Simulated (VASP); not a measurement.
A run of VASP 6.6.1:

INCAR

```
ALGO = Fast ; EDIFF = 1E-6
ENCUT = 520 ; GGA = PE
ISIF = 2 ; ISMEAR = 0
LASPH = True ; LCHARG = False
LREAL = False ; LWAVE = False
NBANDS = 18 ; NELM = 100
PREC = Accurate ; SIGMA = 0.15
```

Contents of KPOINTS:

```
k-points
0
Gamma
  20 20 12
```

File POSCAR:

```
Cu
1.0
   -1.4732621048      1.4732621048      1.3819816208
    1.4732621048     -1.4732621048      1.3819816208
    2.9465242096      2.9465242096      0.0000000000
Cu
2
Direct
    0.0547661606     -0.0547661606      0.0000000000
    0.4452338394      0.5547661606      0.5000000000
```

Potentials or basis: VASP PAW PBE potentials, release 64 (Cu).

Run with:

```bash
$ cat potpaw_PBE.64/Cu/POTCAR > POTCAR
$ mpirun -np 1 vasp_std > vasp.out
```

Hardware: 1 thread of Intel Xeon 8259CL (shared host).

Q: How long does it take, and how much memory?

A: Wall time 7.5 min on 1 thread of Intel Xeon 8259CL, on a shared host, peak memory 0.37 GiB. Counts: scf iterations 14, k points 777.
